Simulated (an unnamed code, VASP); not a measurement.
CaCu3C2 in VASP and in the unnamed code

```
Ca Cu C
1.0
     2.87936    0.00000    0.00000
     0.00000    2.87936    0.00000
     0.00000    0.00000    9.25057
Ca Cu C
1 3 2
Direct
  0.50000 0.50000 0.50000
  0.00000 0.00000 0.00000
  0.00000 0.00000 0.74469
  0.00000 0.00000 0.25531
  0.50000 0.50000 0.79441
  0.50000 0.50000 0.20559
```

Change from the starting cell: species swapped into the MgSc3Ru2 type (P4/mmm, No. 123).

Alike in both runs: functional PBE; k mesh 6 × 6 × 2; occupations gaussian, width 0.1 eV; no spin polarisation.

The unnamed code relaxed the structure, and its values are those at the end. VASP's run is a single point on that final structure, the one shown.

|  | VASP | unnamed code |
| --- | --- | --- |
| version | VASP 6.6.1 | unnamed code |
| potentials or method | VASP PAW PBE potentials, release 64 (Ca_sv, Cu, C) | scalar-relativistic, plane waves, PAW |
| plane-wave cutoff (eV) | 520 | 420 |
| valence electrons in the cell | 51 | 75 |

|  | VASP | unnamed code | unnamed code less VASP |
| --- | --- | --- | --- |
| gap on the k mesh at the Fermi level (eV) | none | none | - |
| pressure (GPa) | 0.4 | -0.1 | -0.49 |
| rms of the force components (eV/Å) | 0.010 | 0.008 | -0.0018 |

A gap of «none» marks a metal or a gap that the smearing closes. The functional is the same, so the differences come from potentials, cutoffs and numerics. VASP's potentials hold 51 valence electrons a cell and the unnamed code's 75, so a difference there can come from the potentials and not from the codes.

The k mesh is coarse, so the values compare programs but aren't converged.

Cost of the runs:

- unnamed code: 54 s of wall time on 1 thread of an Arm Neoverse V1, started by `dft run input.yaml --threads 1 --pin off --max-ram 2560MiB --backend cpu --events-out ev --progress --plain --runs-dir out`.

Each time is that of a single run on a host shared with other jobs, which can slow it. The unnamed code's time covers its whole relaxation, of 9 steps. The unnamed code was a development build.
